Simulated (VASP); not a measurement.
# Al in VASP: single point with PBE

Aim: the single point of Al with PBE.

All numbers are computed with VASP 6.6.1; they aren't measurements. Logs are shortened: lines on timing, memory, paths and dates and some standing lists are left out, and cuts for length are marked.

### 1 The cell of the first run

The cell holds a slab with vacuum, 17 atoms: a = 5.728 Å, b = 5.728 Å, c = 18.075 Å, α = 90.00°, β = 90.00°, γ = 90.00°.

### 2 Single point, PBE

INCAR reads:

```
SYSTEM = Al
ALGO = Normal
EDIFF = 1E-6
ENCUT = 400
GGA = PE
GGA_COMPAT = .FALSE.
ISIF = 2
ISMEAR = -1
LASPH = .TRUE.
LCHARG = .FALSE.
LREAL = .FALSE.
LWAVE = .FALSE.
NBANDS = 40
NELECT = 44.0
NELM = 120
NELMDL = -8
PREC = Accurate
SIGMA = 0.15
```

KPOINTS reads:

```
k-points
0
G
  3 3 1
  0 0 0
```

POSCAR reads:

```
Al
1.0
    5.7275650000      0.0000000000      0.0000000000
    0.0000000000      5.7275650000      0.0000000000
    0.0000000000      0.0000000000     18.0750000000
Al
17
Direct
    0.2499999564      0.2499999564      0.0553250346
    0.7500000436      0.2499999564      0.0553250346
    0.2499999564      0.7500000436      0.0553250346
    0.7500000436      0.7500000436      0.0553250346
    0.0000000000      0.0000000000      0.1674330844
    0.4999999127      0.0000000000      0.1674760719
    0.0000000000      0.5000000873      0.1673596127
    0.4999999127      0.5000000873      0.1674302075
    0.2492806280      0.2507653776      0.2852574274
    0.7494388977      0.2493998759      0.2859524205
    0.2505611023      0.7506002987      0.2859526418
    0.7507195466      0.7492349716      0.2852574274
    0.0000000000      0.0000001746      0.3963805809
    0.3714138556     -0.1285424085      0.4438653389
    0.0000000000      0.5000000873      0.3964745228
    0.5000000873      0.5000000873      0.3963874412
    0.6285863190      0.1285427577      0.4438653389
```

Potentials or basis: VASP PAW PBE potentials, release 64 (Al).

Command:

```sh
$ cat potpaw_PBE.64/Al/POTCAR > POTCAR
$ mpirun -np 1 vasp_std > vasp.out
```

OUTCAR:

```text
SYSTEM = Al
   EDIFF = 1E-6
   ENCUT = 400
   GGA = PE
   ISIF = 2
   ISMEAR = -1
   LASPH = .TRUE.
   LREAL = .FALSE.
   NELECT = 44.0
   NELM = 120
   NELMDL = -8
   PREC = Accurate

 ion  position               nearest neighbor table
   1  0.250  0.250  0.055-   2 2.86   3 2.86   2 2.86   3 2.86   7 2.86   8 2.86   5 2.86   6 2.87

   2  0.750  0.250  0.055-   1 2.86   4 2.86   4 2.86   1 2.86   7 2.86   8 2.86   5 2.86   6 2.87

   3  0.250  0.750  0.055-   1 2.86   4 2.86   4 2.86   1 2.86   7 2.86   8 2.86   5 2.86   6 2.87

   4  0.750  0.750  0.055-   2 2.86   3 2.86   2 2.86   3 2.86   7 2.86   8 2.86   5 2.86   6 2.87

   5  0.000  0.000  0.167-   6 2.86   7 2.86   6 2.86   7 2.86   4 2.86   1 2.86   2 2.86   3 2.86
                            12 2.94   9 2.94  10 2.95  11 2.95
   6  0.500  0.000  0.167-   5 2.86   8 2.86   5 2.86   8 2.86   1 2.87   3 2.87   2 2.87   4 2.87
                            12 2.94   9 2.94  10 2.94  11 2.94
   7  0.000  0.500  0.167-   8 2.86   5 2.86   8 2.86   5 2.86   3 2.86   4 2.86   1 2.86   2 2.86
                            12 2.94   9 2.94  10 2.95  11 2.95
   8  0.500  0.500  0.167-   6 2.86   7 2.86   6 2.86   7 2.86   3 2.86   4 2.86   1 2.86   2 2.86
                             9 2.94  12 2.94  10 2.95  11 2.95
   9  0.249  0.251  0.285-  15 2.85  16 2.85  13 2.85  11 2.86  10 2.86  10 2.86  11 2.86   7 2.94
                             8 2.94   5 2.94   6 2.94
  10  0.749  0.249  0.286-  13 2.84  16 2.84  15 2.85  12 2.86   9 2.86   9 2.86  12 2.86   6 2.94
                             5 2.95   8 2.95   7 2.95  17 3.02
  11  0.251  0.751  0.286-  13 2.84  16 2.84  15 2.85   9 2.86  12 2.86  12 2.86   9 2.86   6 2.94
                             5 2.95   8 2.95   7 2.95  14 3.02
  12  0.751  0.749  0.285-  15 2.85  16 2.85  13 2.85  10 2.86  11 2.86  11 2.86  10 2.86   7 2.94
                             8 2.94   5 2.94   6 2.94
  13  0.000  0.000  0.396-  17 2.41  14 2.41  11 2.84  10 2.84  12 2.85   9 2.85  15 2.86  15 2.86

  14  0.371  0.871  0.444-  17 2.08  13 2.41  16 2.41  11 3.02  15 3.13
  15  0.000  0.500  0.396-  11 2.85  10 2.85  12 2.85   9 2.85  16 2.86  13 2.86  16 2.86  13 2.86
                            17 3.13  14 3.13
  16  0.500  0.500  0.396-  17 2.41  14 2.41  11 2.84  10 2.84   9 2.85  12 2.85  15 2.86  15 2.86

  17  0.629  0.129  0.444-  14 2.08  13 2.41  16 2.41  10 3.02  15 3.13

  LATTYP: Found a simple tetragonal cell.
 ALAT       =     5.7275650000
 C/A-ratio  =     3.1557913354

  Lattice vectors:

 A1 = (   5.7275650000,   0.0000000000,   0.0000000000)
 A2 = (   0.0000000000,   5.7275650000,   0.0000000000)
 A3 = (   0.0000000000,   0.0000000000,  18.0750000000)

Analysis of symmetry for initial positions (statically):
=====================================================================
 Subroutine PRICEL returns:
 Original cell was already a primitive cell.

 Routine SETGRP: Setting up the symmetry group for a
 simple tetragonal supercell.

 Subroutine GETGRP returns: Found  2 space group operations
 (whereof  2 operations were pure point group operations)
 out of a pool of 16 trial point group operations.

The static configuration has the point symmetry C_2 .

Analysis of symmetry for dynamics (positions and initial velocities):
=====================================================================
 Subroutine PRICEL returns:
 Original cell was already a primitive cell.

 Routine SETGRP: Setting up the symmetry group for a
 simple tetragonal supercell.

 Subroutine GETGRP returns: Found  2 space group operations
 (whereof  2 operations were pure point group operations)
 out of a pool of 16 trial point group operations.

The dynamic configuration has the point symmetry C_2 .

 Subroutine INISYM returns: Found  2 space group operations
 (whereof  2 operations are pure point group operations),
 and found     1 'primitive' translations

----------------------------------------------------------------------------------------

                                     Primitive cell

  volume of cell :     592.9504

  direct lattice vectors                    reciprocal lattice vectors
     5.727565000  0.000000000  0.000000000     0.174594265  0.000000000  0.000000000
     0.000000000  5.727565000  0.000000000     0.000000000  0.174594265  0.000000000
     0.000000000  0.000000000 18.075000000     0.000000000  0.000000000  0.055325035

  length of vectors
     5.727565000  5.727565000 18.075000000     0.174594265  0.174594265  0.055325035

  position of ions in fractional coordinates (direct lattice)
     0.249999956  0.249999956  0.055325035
     0.750000044  0.249999956  0.055325035
     0.249999956  0.750000044  0.055325035
     0.750000044  0.750000044  0.055325035
     0.000000000  0.000000000  0.167433084
     0.499999913  0.000000000  0.167476072
[... 9 lines left out ...]
     0.500000087  0.500000087  0.396387441
     0.628586319  0.128542758  0.443865339

  ion indices of the primitive-cell ions
   primitive index   ion index
                 1           1
                 2           2
                 3           3
                 4           4
                 5           5
                 6           6
[... 9 lines left out ...]
                16          16
                17          17

----------------------------------------------------------------------------------------

 KPOINTS: k-points

Automatic generation of k-mesh.
 Grid dimensions read from file:
 generate k-points for:    3    3    1

 Generating k-lattice:

  Cartesian coordinates                     Fractional coordinates (reciprocal lattice)
     0.058198088  0.000000000  0.000000000     0.333333333  0.000000000  0.000000000
     0.000000000  0.058198088  0.000000000     0.000000000  0.333333333  0.000000000
     0.000000000  0.000000000  0.055325035     0.000000000  0.000000000  1.000000000

  Length of vectors
     0.058198088  0.058198088  0.055325035

  Shift w.r.t. Gamma in fractional coordinates (k-lattice)
     0.000000000  0.000000000  0.000000000

 Subroutine IBZKPT returns following result:
 ===========================================

 Found      5 irreducible k-points:

 Following reciprocal coordinates:
            Coordinates               Weight
  0.000000  0.000000  0.000000      1.000000
  0.333333  0.000000  0.000000      2.000000
  0.000000  0.333333  0.000000      2.000000
  0.333333  0.333333  0.000000      2.000000
 -0.333333  0.333333  0.000000      2.000000
   k-points           NKPTS =      5   k-points in BZ     NKDIM =      5   number of bands    NBANDS=     40
   number of dos      NEDOS =    301   number of ions     NIONS =     17
   total plane-waves  NPLWV = 192000
   dimension x,y,z NGX =    40 NGY =   40 NGZ =  120
   dimension x,y,z NGXF=    80 NGYF=   80 NGZF=  240
   ions per type =              17
   NGX,Y,Z   is equivalent  to a cutoff of  11.61, 11.61, 11.04 a.u.
   NGXF,Y,Z  is equivalent  to a cutoff of  23.22, 23.22, 22.07 a.u.
 SYSTEM =  Al
   PREC   = accura    normal or accurate (medium, high low for compatibility)
   ISTART =      0    job   : 0-new  1-cont  2-samecut
   ICHARG =      2    charge: 1-file 2-atom 10-const
   ISPIN  =      1    spin polarized calculation?
   LNONCOLLINEAR =      F non collinear calculations
   LSORBIT =      F    spin-orbit coupling
   LASPH  =      T    aspherical Exc in radial PAW
   ENCUT  =  400.0 eV  29.40 Ry    5.42 a.u.   9.34  9.34 29.48*2*pi/ulx,y,z
   NELM   =    120;   NELMIN=  2; NELMDL= -8     # of ELM steps
   EDIFF  = 0.1E-05   stopping-criterion for ELM
   LREAL  =      F    real-space projection
   EDIFFG = 0.1E-04   stopping-criterion for IOM
   NSW    =      0    number of steps for IOM
   IBRION =     -1    ionic relax: 0-MD 1-quasi-New 2-CG
   NFREE  =      0    steps in history (QN), initial steepest desc. (CG)
   ISIF   =      2    stress and relaxation
   ISYM   =      2    0-nonsym 1-usesym 2-fastsym
   POTIM  = 0.5000    time-step for ionic-motion
   TEBEG  =    0.0;   TEEND  =   0.0 temperature during run
   PSTRESS=    0.0 pullay stress
   NELECT =      44.0000    total number of electrons
   NUPDOWN=      -1.0000    fix difference up-down
   EMIN   =  10.00;   EMAX   =-10.00  energy-range for DOS
   EFERMI =   0.00;   METHOD = LEGACY
   ISMEAR =    -1;   SIGMA  =   0.15  broadening in eV -4-tet -1-fermi 0-gaus
   EFERMI_NEDOS =   21; number of points for ismear=-14 and -15
   IALGO  =     38    algorithm
   IMIX   =      4    mixing-type and parameters
     AMIX     =   0.40;   BMIX     =  1.00
     AMIX_MAG =   1.60;   BMIX_MAG =  1.00
  volume/ion in A,a.u.               =      34.88       235.38
  Fermi-wavevector in a.u.,A,eV,Ry     =   0.687944  1.300025  6.439183  0.473267
  Thomas-Fermi vector in A             =   1.768603
   LORBIT       =      0    0 simple, 1 ext, 2 COOP (PROOUT), +10 PAW based schemes
   GGA     = PE    functional components
   LHFCALC =     F    Hartree Fock is set to
   AEXX    =    0.0000 exact exchange contribution
   IVDW    =     0    specifies the selected vdW correction
   LEPSILON=     F    determine dielectric tensor
   LRPA    =     F    only Hartree local field effects (RPA)
 non-spin polarized calculation
  energy-cutoff  :      400.00
  volume of cell :      592.95
 maximum number of plane-waves:     10783
 NGX is ok and might be reduce to    40

 number of electron      44.0000000 magnetization

 Free energy of the ion-electron system (eV)
  ---------------------------------------------------
  ext. energy  EPLUGINS =         0.00000000
  ---------------------------------------------------
  free energy    TOTEN  =       -44.01226209 eV

  energy without entropy =      -43.54833879  energy(sigma->0) =      -43.78030044

 E-fermi :  -6.1346     XC(G=0):  -5.1984

 val. band max:       -6.2360269172   @ k =   0.3333   0.3333   0.0000
 cond. band min:      -6.1022306275   @ k =  -0.3333   0.3333   0.0000
 fundamental gap:      0.1337962897
 Fermi energy:        -6.1346113464

 k-point     1 :       0.0000    0.0000    0.0000
  band No.  band energies     occupation
      1     -15.9555      2.00000
      2     -14.8308      2.00000
      3     -12.8191      2.00000
      4     -11.7411      2.00000
      5     -11.6123      2.00000
      6     -11.4599      2.00000
[... 174 lines left out ...]
     33      -2.9954      0.00000
     34      -2.9512      0.00000
 [bands above 34 left out]

------------------------ aborting loop because EDIFF is reached ----------------------------------------

  FORCE on cell =-STRESS in cart. coord.  units (eV):
  Direction    XX          YY          ZZ          XY          YZ          ZX
  --------------------------------------------------------------------------------------
  -------------------------------------------------------------------------------------
  Total       -4.0997182     -4.1106123    -83.7462482      1.7488832      0.0000000      0.0000000
  in kB      -11.0776139    -11.1070503   -226.2859466      4.7255573      0.0000000      0.0000000
  external PRESSURE =     -82.8235369 kB  Pullay stress =       0.0000000 kB

 VOLUME and BASIS-vectors are now :
 -----------------------------------------------------------------------------
  energy-cutoff  :      400.00
  volume of cell :      592.95
      direct lattice vectors                 reciprocal lattice vectors
     5.727565000  0.000000000  0.000000000     0.174594265  0.000000000  0.000000000
     0.000000000  5.727565000  0.000000000     0.000000000  0.174594265  0.000000000
     0.000000000  0.000000000 18.075000000     0.000000000  0.000000000  0.055325035

 POSITION                                       TOTAL-FORCE (eV/Angst)
 -----------------------------------------------------------------------------------
      1.43189      1.43189      1.00000         0.002996     -0.003046     -2.024628
      4.29567      1.43189      1.00000        -0.005743     -0.005770     -2.075366
      1.43189      4.29567      1.00000         0.005743      0.005770     -2.075366
      4.29567      4.29567      1.00000        -0.002996      0.003046     -2.024628
      0.00000      0.00000      3.02635         0.000000     -0.000000      0.056110
      2.86378      0.00000      3.02713         0.000000     -0.000000      0.132617
[... 9 lines left out ...]
      2.86378      2.86378      7.16470         0.000000     -0.000000     -0.519099
      3.60027      0.73624      8.02287         3.985509      3.985792      4.023006
 -----------------------------------------------------------------------------------
    total drift:                                0.000026      0.000168      0.000004

  FREE ENERGIE OF THE ION-ELECTRON SYSTEM (eV)
  ---------------------------------------------------
  free  energy   TOTEN  =       -44.0122620923 eV

  energy  without entropy=      -43.5483387900  energy(sigma->0) =      -43.78030044
```

Run time: 3.7 min. Hardware: 1 thread of Intel Xeon (Emerald Rapids), shared host; peak memory 0.46 GiB.

What came out:

```
Free energy   : -44.0123 eV
Largest force : 6.925 eV/Å
```

Forces in eV/Å, atoms in the order of the input:
```
Al   0.003 -0.003 -2.025
Al  -0.006 -0.006 -2.075
Al   0.006  0.006 -2.075
Al  -0.003  0.003 -2.025
Al   0.000  0.000  0.056
Al   0.000  0.000  0.133
Al   0.000  0.000  0.246
Al   0.000  0.000  0.056
Al   0.071 -0.072 -0.034
Al  -0.094 -0.094 -0.338
Al   0.094  0.094 -0.338
Al  -0.071  0.072 -0.034
Al   0.000  0.000 -0.521
Al  -3.986 -3.986  4.023
Al   0.000  0.000  1.447
Al   0.000  0.000 -0.519
Al   3.986  3.986  4.023
```

Levels at points of the mesh, in eV from the Fermi level:
| k point | band 21 | band 22 | band 23 | band 24 | band 25 | band 26 |
| --- | --- | --- | --- | --- | --- | --- |
| (0.00, 0.00, 0.00) | -0.57 | -0.54 | -0.32 | 0.16 | 0.29 | 0.40 |

Caveat: the k points lie up to 0.37 Å⁻¹ apart; the cell carries a net charge on a neutralising background, which shifts energy and pressure; the cell is charged against a uniform background, so pressure and absolute levels hang on convention; there is no dipole correction, which matters where the two faces differ.
